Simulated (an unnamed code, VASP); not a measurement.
**Mg3CO3 in VASP and in the unnamed code**

The input INCAR:

```
  ALGO = Fast
  DIPOL = 0.5 0.5 0.336
  EDIFF = 1E-7
  ENCUT = 520
  GGA = PE
  IDIPOL = 3
  ISIF = 2
  ISMEAR = 0
  ISPIN = 2
  LASPH = T
  LCHARG = T
  LDIPOL = T
  LELF = T
  LORBIT = 11
  LREAL = F
  LVACPOTAV = T
  LVHAR = T
  LWAVE = F
  MAGMOM = 0 0 0 0 0 0 2
  NBANDS = 27
  NELM = 150
  PREC = Accurate
  SIGMA = 0.05
```

KPOINTS

```
k-points
0
Gamma
  9 9 1
```

Contents of POSCAR:

```
Mg3CO3
1.0
    3.0085896345      0.0000000000      0.0000000000
   -1.5042948172      2.6055150530      0.0000000000
    0.0000000000      0.0000000000     23.0789991983
O Mg C
3 3 1
Direct
    0.3333333333      0.6666666667      0.1733177408
    0.0000000000      0.0000000000      0.2797566348
    0.6666666667      0.3333333333      0.3878522578
    0.6666666667      0.3333333333      0.2265371878
    0.3333333333      0.6666666667      0.3281901435
    0.0000000000      0.0000000000      0.4367173425
    0.0000000000      0.0000000000      0.5220763299
```

Input for the unnamed code:

```yaml
crystal:
  lattice:
    - [3.0085896345, 0.0, 0.0]
    - [-1.5042948172, 2.605515053, 0.0]
    - [0.0, 0.0, 23.0789991983]
  atoms:
    - { symbol: O, position: [0.3333333333, 0.6666666667, 0.1733177408] }
    - { symbol: Mg, position: [0.6666666667, 0.3333333333, 0.2265371878] }
    - { symbol: O, position: [0.0, 0.0, 0.2797566348] }
    - { symbol: Mg, position: [0.3333333333, 0.6666666667, 0.3281901435] }
    - { symbol: O, position: [0.6666666667, 0.3333333333, 0.3878522578] }
    - { symbol: Mg, position: [0.0, 0.0, 0.4367173425] }
    - { symbol: C, position: [0.0, 0.0, 0.5220763299], spin: 2.0 }
basis:
  ecutwfc: 420
kpoints:
  mp_grid: { grid: [9, 9, 1] }
hamiltonian:
  xc: pbe
  pseudopotentials: { kind: paw, paw: { folder: soft_1 } }
scf:
  occupations: { method: gaussian, width: 0.05 }
output:
  forces: true
  eigenvalues: true
  populations: true
magnetization:
  spin_polarized: true
efield:
  axis: 3
  dipole_correction: true
  ramp_width: 0.04
```

Alike in both runs: task single point; functional PBE; k mesh 9 × 9 × 1; occupations gaussian, width 0.05 eV; collinear spin.

|  | VASP | unnamed code |
| --- | --- | --- |
| version | VASP 6.6.1 | unnamed code |
| potentials or method | VASP PAW PBE potentials, release 64 (O, Mg, C) | scalar-relativistic, plane waves, PAW |
| plane-wave cutoff (eV) | 520 | 420 |
| valence electrons in the cell | 28 | 52 |

|  | VASP | unnamed code | unnamed code less VASP |
| --- | --- | --- | --- |
| gap on the k mesh at the Fermi level (eV) | none | none | - |
| rms of the force components (eV/Å) | 0.947 | 0.957 | +0.0102 |
| net moment per atom (μB) | 0.15 | 0.00 | -0.148 |
| size of the moment on the site where the two differ most (μB) | 0.51 | 0.00 | -0.510 |
| work function, face that differs most (eV) | 6.80 | 7.29 | +0.490 |

The net moments are unlike, so the other rows may belong to different states. Site moments also hang on the region over which each program counts them. A gap of «none» marks a metal or a gap that the smearing closes. VASP's potentials hold 28 valence electrons a cell and the unnamed code's 52, so a difference there can come from the potentials and not from the codes. The unnamed code's warnings: seeded moment not kept, stability check not made, vacuum below fermi.

How long it took:

- unnamed code: 24 s of wall time on 2 threads of an AMD EPYC 9R45 (Zen 5), started by `dft run input.yaml --threads 2 --pin off --max-ram 6144MiB --backend cpu --events-out ev --progress --plain --runs-dir out`.

Each time is that of a single run on a shared host, so it is rough. A run may also have computed things that aren't shown. The unnamed code was a development build. These times show the scale of the cost.
